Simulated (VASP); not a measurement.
The system is OsIBr, a slab with vacuum.

```
CELL_PARAMETERS angstrom
3.75332 0.00000 0.00000
-1.87666 3.25047 0.00000
0.00000 0.00000 30.91191
ATOMIC_POSITIONS crystal
Os 0.33333 0.66667 0.28452
Br 0.66667 0.33333 0.34688
I 0.66667 0.33333 0.24206
```

Base run:

```yaml
Program: VASP 6.6.1
Functional: PBE
Potentials_or_basis: VASP PAW PBE potentials, release 64 (Os, Br, I)
Cutoff: 520 eV
k_mesh: 12 × 12 × 1
Occupations: gaussian, width 0.01 eV
Spin: no spin polarisation
```

Its results: band gap on the k mesh 0.59 eV (least direct gap 0.81 eV); largest force 0.180 eV/Å.

Question: The run is repeated on the same cell with these changes: functional from PBE to r2SCAN; further incar settings from ALGO = Normal; EDIFF = 1e-06; NBANDS = 18 to ALGO = Normal; EDIFF = 1e-07; NBANDS = 18. What comes out?

Answer: Band gap on the k mesh 0.86 eV (least direct gap 1.02 eV); largest force 0.009 eV/Å.

Caveats: spin-orbit coupling is left out, which moves the levels of the heavy elements; the PAW data sets were made with another functional, which shifts forces and pressure a little (at least some runs).

A k mesh can miss the band edges.

Wall times with 3 atoms in the input: PBE single point, 3.1 min; r2SCAN single point, 15 min. They ran on one MPI rank of Intel Xeon Platinum 8259CL (Skylake/Cascade Lake). Launch command: `mpirun -np 1 vasp_std > vasp.out`. The times give a sense of scale, and aren't a controlled comparison. The hosts were shared with other jobs, which can slow a run.
